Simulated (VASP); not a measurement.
# Hf3C2: single point with PBE

The system is Hf3C2.

```
Hf C
1.0
     5.31349    0.00000    0.00000
     0.00000    5.31349    0.00000
     0.00000    0.00000    5.55765
Hf C
6 4
Cartesian
  1.7404 3.5731 0.0000
  3.5731 1.7404 0.0000
  4.3972 4.3972 2.7788
  0.9163 0.9163 2.7788
  0.0000 0.0000 0.0000
  2.6567 2.6567 2.7788
  0.0000 2.6567 1.3894
  0.0000 2.6567 4.1682
  2.6567 0.0000 1.3894
  2.6567 0.0000 4.1682
```

The cell was generated, and may not be a known phase.

```json
{"Program": "VASP 6.6.1", "Task": "single point", "Functional": "PBE", "Potentials or basis": "VASP PAW PBE potentials, release 64 (Hf_pv, C)", "Cutoff": "600 eV", "k mesh": "3 × 3 × 3", "Occupations": "gaussian, width 0.2 eV", "Spin": "no spin polarisation"}
```

The pressure is -0.9 GPa, the largest force is 0.106 eV/Å and the band gap on the k mesh is zero (bands 38 and 39 overlap by 0.01 eV).

Forces on the atoms (eV/Å):
```
Hf  -0.075  0.075  0.000
Hf   0.075 -0.075  0.000
Hf  -0.075 -0.075  0.000
Hf   0.075  0.075  0.000
Hf   0.000  0.000  0.000
Hf   0.000  0.000  0.000
C    0.000  0.000  0.000
C    0.000  0.000  0.000
C    0.000  0.000  0.000
C    0.000  0.000  0.000
```

Stress tensor (GPa, compression positive):
```
-1.17  0.00  0.00
 0.00 -1.17  0.00
 0.00  0.00 -0.22
```

Levels at points of the mesh, in eV from the Fermi level:
| k point | band 36 | band 37 | band 38 | band 39 | band 40 | band 41 |
| --- | --- | --- | --- | --- | --- | --- |
| (0.00, 0.00, 0.00) | -1.58 | -1.29 | 0.07 | 0.64 | 0.72 | 0.89 |

Wall time 92 s on 1 thread of Intel Xeon 8481C, with other jobs on the host, peak memory 0.29 GiB.

Caveat: the k points lie up to 0.39 Å⁻¹ apart; spin-orbit coupling is left out, which moves the levels of the heavy elements.
